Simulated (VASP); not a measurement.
A run of VASP 6.6.1:

Contents of INCAR:

```
  PREC = Accurate
  ENCUT = 500
  EDIFF = 1E-6
  ISMEAR = 0
  SIGMA = 0.1
  LREAL = F
  LASPH = T
  NELM = 120
  ALGO = Normal
  ISIF = 2
  LWAVE = F
  LCHARG = T
  GGA = PS
  LELF = T
  LVHAR = T
  NBANDS = 14
  GGA_COMPAT = F
```

KPOINTS

```
Automatic mesh
0
Gamma
  16 16 16
```

File POSCAR:

```
Bi
1.0
   -1.8278461626      1.8278461626      1.8278461626
    1.8278461626     -1.8278461626      1.8278461626
    1.8278461626      1.8278461626     -1.8278461626
Bi
1
Direct
    0.0000000000      0.0000000000      0.0000000000
```

Potentials or basis: VASP PAW PBE potentials, release 64 (Bi_d).

Run with:

```bash
$ cat potpaw_PBE.64/Bi_d/POTCAR > POTCAR
$ mpirun -np 1 vasp_std > vasp.out
```

Hardware: 1 thread of Intel(R) Xeon(R) Processor (Emerald Rapids) (shared host).

Task: Estimate the wall time of this run.

Result: It took 16 s on 1 thread of Intel(R) Xeon(R) Processor (Emerald Rapids), with other jobs on the host, peak memory 0.16 GiB. Counts: scf iterations 11, k points 145.
